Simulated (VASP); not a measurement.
# TiAl3 (I4/mmm) in VASP: notebook

The runs below take TiAl3 through relaxation of cell and atoms, with PBEsol, PBEsol+D3(BJ), PBEsol+D4.

Everything below comes from runs of VASP 6.6.1. Logs are shortened: lines on timing, memory, paths and dates and some standing lists are left out, and cuts for length are marked.

## 1. The cell of the first run

Symmetry: I4/mmm, No. 139, tetragonal system. Conventional cell: a = 3.822 Å, b = 3.822 Å, c = 8.561 Å, α = 90.00°, β = 90.00°, γ = 90.00°. Ti (site symmetry 4/mmm) has 12 Al at 2.70 to 2.87 Å within 3.6 Å. Within 3.6 Å of Al (site symmetry -4m2) lie 8 Al at 2.70 to 2.87 Å and 4 Ti at 2.87 Å. Within 3.6 Å of Al (site symmetry 4/mmm) lie 4 Ti at 2.70 Å and 8 Al at 2.87 Å.

## 2. Relaxation of cell and atoms, PBEsol

Contents of INCAR:

```
ALGO = Fast
EDIFF = 1E-6
EDIFFG = -0.01
ENCUT = 600
GGA = PS
IBRION = 2
ISIF = 3
ISMEAR = -1
LASPH = True
LCHARG = False
LREAL = False
LWAVE = False
NELM = 60
NSW = 60
PREC = Accurate
SIGMA = 0.05
```

Contents of KPOINTS:

```
k-points
0
Gamma
  10 10 10
```

Contents of POSCAR:

```
TiAl3
1.0
   -1.9111067713      1.9111067713      4.2806687947
    1.9111067713     -1.9111067713      4.2806687947
    1.9111067713      1.9111067713     -4.2806687947
Ti Al
1 3
Direct
    0.0000000000      0.0000000000      0.0000000000
    0.2500000000      0.7500000000      0.5000000000
    0.7500000000      0.2500000000      0.5000000000
    0.5000000000      0.5000000000      0.0000000000
```

Potentials or basis: VASP PAW PBE potentials, release 64 (Ti_sv, Al).

The run is started by

```bash
$ cat potpaw_PBE.64/Ti_sv/POTCAR potpaw_PBE.64/Al/POTCAR > POTCAR
$ mpirun -np 1 vasp_std > vasp.out
```

OUTCAR:

```text
EDIFF = 1E-6
   EDIFFG = -0.01
   ENCUT = 600
   GGA = PS
   IBRION = 2
   ISIF = 3
   ISMEAR = -1
   LASPH = True
   LREAL = False
   NELM = 60
   NSW = 60
   PREC = Accurate

 ion  position               nearest neighbor table
   1  0.000  0.000  0.000-   4 2.70   4 2.70   4 2.70   4 2.70   3 2.87   2 2.87   3 2.87   2 2.87
                             3 2.87   3 2.87   2 2.87   2 2.87
   2  0.250  0.750  0.500-   3 2.70   3 2.70   3 2.70   3 2.70   4 2.87   1 2.87   4 2.87   4 2.87
                             1 2.87   1 2.87   4 2.87   1 2.87
   3  0.750  0.250  0.500-   2 2.70   2 2.70   2 2.70   2 2.70   4 2.87   1 2.87   4 2.87   1 2.87
                             4 2.87   4 2.87   1 2.87   1 2.87
   4  0.500  0.500  0.000-   1 2.70   1 2.70   1 2.70   1 2.70   3 2.87   2 2.87   3 2.87   3 2.87
                             2 2.87   2 2.87   3 2.87   2 2.87

  LATTYP: Found a body centered tetragonal cell.
 ALAT       =     3.8222135426
 C/A-ratio  =     2.2398899208

  Lattice vectors:

 A1 = (  -1.9111067713,   1.9111067713,   4.2806687947)
 A2 = (   1.9111067713,  -1.9111067713,   4.2806687947)
 A3 = (   1.9111067713,   1.9111067713,  -4.2806687947)

Analysis of symmetry for initial positions (statically):
=====================================================================
 Subroutine PRICEL returns:
 Original cell was already a primitive cell.

 Routine SETGRP: Setting up the symmetry group for a
 body centered tetragonal supercell.

 Subroutine GETGRP returns: Found 16 space group operations
 (whereof 16 operations were pure point group operations)
 out of a pool of 16 trial point group operations.

The static configuration has the point symmetry D_4h.

Analysis of symmetry for dynamics (positions and initial velocities):
=====================================================================
 Subroutine PRICEL returns:
 Original cell was already a primitive cell.

 Routine SETGRP: Setting up the symmetry group for a
 body centered tetragonal supercell.

 Subroutine GETGRP returns: Found 16 space group operations
 (whereof 16 operations were pure point group operations)
 out of a pool of 16 trial point group operations.

The dynamic configuration has the point symmetry D_4h.

 Subroutine INISYM returns: Found 16 space group operations
 (whereof 16 operations are pure point group operations),
 and found     1 'primitive' translations

----------------------------------------------------------------------------------------

                                     Primitive cell

  volume of cell :      62.5376

  direct lattice vectors                    reciprocal lattice vectors
    -1.911106771  1.911106771  4.280668795     0.000000000  0.261628501  0.116804178
     1.911106771 -1.911106771  4.280668795     0.261628501  0.000000000  0.116804178
     1.911106771  1.911106771 -4.280668795     0.261628501  0.261628501  0.000000000

  length of vectors
     5.062487878  5.062487878  5.062487878     0.286518217  0.286518217  0.369998575

  position of ions in fractional coordinates (direct lattice)
     0.000000000  0.000000000  0.000000000
     0.250000000  0.750000000  0.500000000
     0.750000000  0.250000000  0.500000000
     0.500000000  0.500000000  0.000000000

  ion indices of the primitive-cell ions
   primitive index   ion index
                 1           1
                 2           2
                 3           3
                 4           4

----------------------------------------------------------------------------------------

 KPOINTS: k-points

Automatic generation of k-mesh.
 Grid dimensions read from file:
 generate k-points for:   10   10   10

 Generating k-lattice:

  Cartesian coordinates                     Fractional coordinates (reciprocal lattice)
     0.000000000  0.026162850  0.011680418     0.100000000  0.000000000  0.000000000
     0.026162850  0.000000000  0.011680418     0.000000000  0.100000000  0.000000000
     0.026162850  0.026162850  0.000000000     0.000000000  0.000000000  0.100000000

  Length of vectors
     0.028651822  0.028651822  0.036999857

  Shift w.r.t. Gamma in fractional coordinates (k-lattice)
     0.000000000  0.000000000  0.000000000

 Subroutine IBZKPT returns following result:
 ===========================================

 Found    102 irreducible k-points:

 Following reciprocal coordinates:
            Coordinates               Weight
  0.000000  0.000000  0.000000      1.000000
  0.100000  0.000000 -0.000000      8.000000
  0.200000  0.000000 -0.000000      8.000000
  0.300000  0.000000 -0.000000      8.000000
  0.400000  0.000000  0.000000      8.000000
  0.500000  0.000000 -0.000000      4.000000
[... 16 lines left out ...]
  0.300000  0.300000  0.000000      8.000000
  0.400000  0.300000 -0.000000     16.000000
 [... further k-points ...]
   k-points           NKPTS =    102   k-points in BZ     NKDIM =    102   number of bands    NBANDS=     14
   number of dos      NEDOS =    301   number of ions     NIONS =      4
   total plane-waves  NPLWV =  64000
   dimension x,y,z NGX =    40 NGY =   40 NGZ =   40
   dimension x,y,z NGXF=    80 NGYF=   80 NGZF=   80
   ions per type =               1   3
   NGX,Y,Z   is equivalent  to a cutoff of  13.14, 13.14, 13.14 a.u.
   NGXF,Y,Z  is equivalent  to a cutoff of  26.27, 26.27, 26.27 a.u.
 SYSTEM =  unknown system
   PREC   = accura    normal or accurate (medium, high low for compatibility)
   ISTART =      0    job   : 0-new  1-cont  2-samecut
   ICHARG =      2    charge: 1-file 2-atom 10-const
   ISPIN  =      1    spin polarized calculation?
   LNONCOLLINEAR =      F non collinear calculations
   LSORBIT =      F    spin-orbit coupling
   LASPH  =      T    aspherical Exc in radial PAW
   ENCUT  =  600.0 eV  44.10 Ry    6.64 a.u.  10.11 10.11 10.11*2*pi/ulx,y,z
   NELM   =     60;   NELMIN=  2; NELMDL= -5     # of ELM steps
   EDIFF  = 0.1E-05   stopping-criterion for ELM
   LREAL  =      F    real-space projection
   EDIFFG = -.1E-01   stopping-criterion for IOM
   NSW    =     60    number of steps for IOM
   IBRION =      2    ionic relax: 0-MD 1-quasi-New 2-CG
   NFREE  =      1    steps in history (QN), initial steepest desc. (CG)
   ISIF   =      3    stress and relaxation
   ISYM   =      2    0-nonsym 1-usesym 2-fastsym
   POTIM  = 0.5000    time-step for ionic-motion
   TEBEG  =    0.0;   TEEND  =   0.0 temperature during run
   PSTRESS=    0.0 pullay stress
   NELECT =      21.0000    total number of electrons
   NUPDOWN=      -1.0000    fix difference up-down
   EMIN   =  10.00;   EMAX   =-10.00  energy-range for DOS
   EFERMI =   0.00;   METHOD = LEGACY
   ISMEAR =    -1;   SIGMA  =   0.05  broadening in eV -4-tet -1-fermi 0-gaus
   EFERMI_NEDOS =   21; number of points for ismear=-14 and -15
   IALGO  =     68    algorithm
   IMIX   =      4    mixing-type and parameters
     AMIX     =   0.40;   BMIX     =  1.00
     AMIX_MAG =   1.60;   BMIX_MAG =  1.00
  volume/ion in A,a.u.               =      15.63       105.51
  Fermi-wavevector in a.u.,A,eV,Ry     =   1.137891  2.150303 17.616776  1.294796
  Thomas-Fermi vector in A             =   2.274596
   LORBIT       =      0    0 simple, 1 ext, 2 COOP (PROOUT), +10 PAW based schemes
   GGA     = PS    functional components
   LHFCALC =     F    Hartree Fock is set to
   AEXX    =    0.0000 exact exchange contribution
   IVDW    =     0    specifies the selected vdW correction
   LEPSILON=     F    determine dielectric tensor
   LRPA    =     F    only Hartree local field effects (RPA)
 conjugate gradient relaxation of ions
 non-spin polarized calculation
 RMM-DIIS sequential band-by-band and
  energy-cutoff  :      600.00
  volume of cell :       62.54
 maximum number of plane-waves:      2122
   NGX = 21   NGY = 21   NGZ = 21

--------------------------------------- Ionic step        1  -------------------------------------------

 number of electron      20.9999999 magnetization

 Free energy of the ion-electron system (eV)
  ---------------------------------------------------
  ext. energy  EPLUGINS =         0.00000000
  ---------------------------------------------------
  free energy    TOTEN  =       -22.23608016 eV

  energy without entropy =      -22.22262045  energy(sigma->0) =      -22.22935031

------------------------ aborting loop because EDIFF is reached ----------------------------------------

  FORCE on cell =-STRESS in cart. coord.  units (eV):
  Direction    XX          YY          ZZ          XY          YZ          ZX
  --------------------------------------------------------------------------------------
  -------------------------------------------------------------------------------------
  Total       -0.1363893     -0.1363893     -0.1633357      0.0000000     -0.0000000      0.0000000
  in kB       -3.4942120     -3.4942120     -4.1845644      0.0000000     -0.0000000      0.0000000
  external PRESSURE =      -3.7243294 kB  Pullay stress =       0.0000000 kB
[... 61 lines left out ...]
  energy  without entropy=      -22.2229140717  energy(sigma->0) =      -22.22961156

--------------------------------------- Ionic step        3  -------------------------------------------

 number of electron      20.9999999 magnetization

 Free energy of the ion-electron system (eV)
  ---------------------------------------------------
  ext. energy  EPLUGINS =         0.00000000
  ---------------------------------------------------
  free energy    TOTEN  =       -22.23637410 eV

  energy without entropy =      -22.22295841  energy(sigma->0) =      -22.22966626

 E-fermi :   8.3183     XC(G=0): -10.8928

 val. band max:        8.3177037392   @ k =  -0.3000  -0.3000   0.2000
 cond. band min:       8.3251785113   @ k =   0.5000   0.5000   0.3000
 fundamental gap:      0.0074747721
 Fermi energy:         8.3183152276

 k-point     1 :       0.0000    0.0000    0.0000
  band No.  band energies     occupation
      1     -47.8715      2.00000
      2     -24.2933      2.00000
      3     -24.2933      2.00000
      4     -24.2140      2.00000
      5      -1.8099      2.00000
      6       5.4589      2.00000
      7       5.6966      2.00000
      8       6.8877      2.00000
      9       7.0897      2.00000
     10       7.0897      2.00000
     11       9.1673      0.00000
     12      10.0862      0.00000
     13      10.0862      0.00000
     14      10.5543      0.00000
[... 375 lines left out ...]
 k-point    24 :       0.4000    0.3000   -0.0000
  band No.  band energies     occupation
      1     -47.8693      2.00000
      2     -24.3172      2.00000
      3     -24.3094      2.00000
      4     -24.2113      2.00000
      5       1.4861      2.00000
      6       2.6086      2.00000
      7       3.9045      2.00000
      8       5.0498      2.00000
      9       6.4885      2.00000
     10       7.1850      2.00000
     11       7.8570      1.99980
     12       9.6513      0.00000
     13      10.0681      0.00000
     14      10.6667      0.00000

 [... further k-points ...]

------------------------ aborting loop because EDIFF is reached ----------------------------------------

  FORCE on cell =-STRESS in cart. coord.  units (eV):
  Direction    XX          YY          ZZ          XY          YZ          ZX
  --------------------------------------------------------------------------------------
  -------------------------------------------------------------------------------------
  Total        0.0330852      0.0330852      0.0130542      0.0000000      0.0000000      0.0000000
  in kB        0.8507761      0.8507761      0.3356836      0.0000000      0.0000000      0.0000000
  external PRESSURE =       0.6790786 kB  Pullay stress =       0.0000000 kB
[... 19 lines left out ...]
  FREE ENERGIE OF THE ION-ELECTRON SYSTEM (eV)
  ---------------------------------------------------
  free  energy   TOTEN  =       -22.2363741040 eV

  energy  without entropy=      -22.2229584083  energy(sigma->0) =      -22.22966626

 reached required accuracy - stopping structural energy minimisation
```

Wall time 5 min (1 thread of AMD EPYC 9R45 (Zen 5), shared host); peak memory 0.3 GiB.

What came out:

```
Free energy                           : -22.2364 eV
Relaxed volume                        : 15.58 Å³/atom
Relaxed cell                          : a = 5.056 Å, b = 5.056 Å, c = 5.056 Å, α = 135.63°, β = 135.63°, γ = 64.55°
Space group after relaxing (to 0.1 Å) : I4/mmm (No. 139)
Energy gained by relaxing             : 0.1 meV/atom
Ionic steps                           : 3
Pressure after relaxing               : 0.1 GPa
Band gap on the k mesh                : zero (an odd number of electrons rules out a gap without spin polarisation)
```

Step by step:
```tsv
step	energy change (eV)	largest force (eV/Å)	pressure (GPa)	volume (Å³)
1	0.0000	0.0000	-0.37	62.54
2	-0.0002	0.0000	0.19	62.21
3	-0.0003	0.0000	0.07	62.31
```

Final structure:
```
CELL_PARAMETERS angstrom
-1.90889 1.90889 4.27472
1.90889 -1.90889 4.27472
1.90889 1.90889 -4.27472
ATOMIC_POSITIONS crystal
Ti 0.00000 0.00000 0.00000
Al 0.25000 0.75000 0.50000
Al 0.75000 0.25000 0.50000
Al 0.50000 0.50000 0.00000
```

Caveat: the PAW data sets were made with another functional, which shifts forces and pressure a little.

[end of part 1 of 3]
